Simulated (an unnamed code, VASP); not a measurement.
# BaTe in VASP and in the unnamed code

The input POSCAR:

```
BaTe
1.0
    0.0000000000      3.4540572000      3.4540572000
    3.4540572000      0.0000000000      3.4540572000
    3.4540572000      3.4540572000      0.0000000000
Ba Te
1 1
Direct
    0.0000000000      0.0000000000      0.0000000000
    0.5000000000      0.5000000000      0.5000000000
```

Contents of INCAR.step1:

```
PREC = Accurate ; ENCUT = 550
ISMEAR = 0 ; SIGMA = 0.02
LREAL = F ; LASPH = T
NELM = 120 ; NBANDS = 15
GGA = PE ; ALGO = Normal
EDIFF = 1E-5 ; LWAVE = T
LCHARG = F ; GGA_COMPAT = F
```

The input INCAR.step2:

```
PREC = Accurate ; ENCUT = 550
EDIFF = 1E-6 ; ISMEAR = 0
SIGMA = 0.02 ; LREAL = F
LASPH = T ; NELM = 120
ALGO = Normal ; ISIF = 2
LWAVE = F ; LCHARG = F
METAGGA = R2SCAN ; LMIXTAU = T
NBANDS = 15 ; ISTART = 1
GGA_COMPAT = F
```

Contents of KPOINTS:

```
regular mesh
0
Gamma
  8 8 8
```

Input for the unnamed code:

```yaml
crystal:
  lattice:
    - [0.0, 3.4540572, 3.4540572]
    - [3.4540572, 0.0, 3.4540572]
    - [3.4540572, 3.4540572, 0.0]
  atoms:
    - { symbol: Ba, position: [0.0, 0.0, 0.0] }
    - { symbol: Te, position: [0.5, 0.5, 0.5] }
basis:
  ecutwfc: 500
kpoints:
  mp_grid: { grid: [8, 8, 8] }
hamiltonian:
  xc: r2scan
scf:
  occupations: { method: gaussian, width: 0.02 }
output:
  forces: true
  stress: true
  eigenvalues: true
```

Change from the starting cell: strained.

Alike in both runs: task single point; functional r2SCAN; k mesh 8 × 8 × 8; occupations gaussian, width 0.02 eV; no spin polarisation.

```csv
,VASP,unnamed code
version,VASP 6.6.1,unnamed code
potentials or method,"VASP PAW PBE potentials, release 64 (Ba_sv, Te)","scalar-relativistic, plane waves, PAW"
plane-wave cutoff (eV),550,500
valence electrons in the cell,16,26
```

The unnamed code gave:

- gap on the k mesh at the Fermi level (eV): 1.87
- least direct gap on the mesh (eV): 2.22
- pressure (GPa): 2.4

Q: Which values does VASP return?

A: gap on the k mesh at the Fermi level (eV): 1.78; least direct gap on the mesh (eV): 2.17; pressure (GPa): 2.8.

VASP's potentials were made for PBE, not for r2SCAN. The functional is the same, so the differences come from potentials, cutoffs and numerics. VASP's potentials hold 16 valence electrons a cell and the unnamed code's 26, so a difference there can come from the potentials and not from the codes.

Neither program's run includes spin-orbit coupling.
